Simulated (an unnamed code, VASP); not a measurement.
## HgPd: VASP beside the unnamed code

Contents of INCAR:

```
SYSTEM = HgPd
PREC = Accurate
ENCUT = 520
EDIFF = 1E-6
ISMEAR = -1
SIGMA = 0.08
LREAL = .False.
LASPH = .True.
NELM = 150
ALGO = Normal
ISIF = 2
LWAVE = .False.
LCHARG = .False.
MAGMOM = 0 0 0 0 0 0
LORBIT = 11
LSORBIT = .True.
GGA_COMPAT = .False.
LORBMOM = .True.
LMAXMIX = 4
GGA = CA
NBANDS = 34
```

The input KPOINTS:

```
Automatic mesh
0
Gamma
  10 10 10
  0 0 0
```

POSCAR

```
HgPd
1.0
    2.9866873877      0.0000000000      0.0000000000
    0.0000000000      2.9866873877      0.0000000000
    0.0000000000      0.0000000000      3.6861335991
Hg Pd
1 1
Direct
    0.0000000000      0.0000000000      0.0000000000
    0.5000000000      0.5000000000      0.5000000000
```

Input for the unnamed code:

```yaml
crystal:
  lattice:
    - [2.98668738767, 0.0, 0.0]
    - [0.0, 2.98668738767, 0.0]
    - [0.0, 0.0, 3.68613359907]
  atoms:
    - { symbol: Hg, position: [0.0, 0.0, 0.0] }
    - { symbol: Pd, position: [0.5, 0.5, 0.5] }
kpoints:
  mp_grid: { grid: [10, 10, 10] }
scf:
  occupations: { method: fermi_dirac, width: 0.08 }
hamiltonian:
  xc: lda
  pseudopotentials: { kind: all_electron, lapw: { basis_error: 0.001 } }
magnetization:
  noncollinear: true
  spin_orbit: true
output:
  forces: true
  stress: true
  eigenvalues: true
  eigenstates:
    nscf_kmesh: { grid: [14, 14, 12] }
    de_dk: true
    e_range: [-14, 14]
checkpoint:
  write: ck
  write_wavefunctions: false
```

Alike in both runs: task single point; functional LDA; k mesh 10 × 10 × 10; occupations fermi-dirac, width 0.08 eV; non-collinear spin, spin-orbit coupling.

|  | VASP | unnamed code |
| --- | --- | --- |
| version | VASP 6.6.1 | unnamed code |
| potentials or method | VASP PAW LDA potentials, release 64 (Hg, Pd), cutoff 520 eV | all-electron LAPW |

The unnamed code gave:

* pressure (GPa): -1.0
* traceless stress, the component that is largest in VASP (GPa): -0.06

Problem. Which values does VASP return?

Solution. Pressure (GPa): 1.1; traceless stress, the component that is largest in VASP (GPa): 0.04.

LDA's correlation is that of Perdew and Zunger in VASP and of Perdew and Wang (1992) in the unnamed code. The unnamed code ran all-electron here, and VASP with PAW potentials.

Run times:

- unnamed code: 21 min of wall time on 1 thread of an Arm Neoverse V1, started by `dft run input.yaml --threads 1 --pin off --max-ram 3072MiB --backend cpu --events-out ev --progress --plain --runs-dir out`.

Each time is that of a single run on a shared host, so it is rough. A run may also have computed things that aren't shown. The unnamed code was a development build.
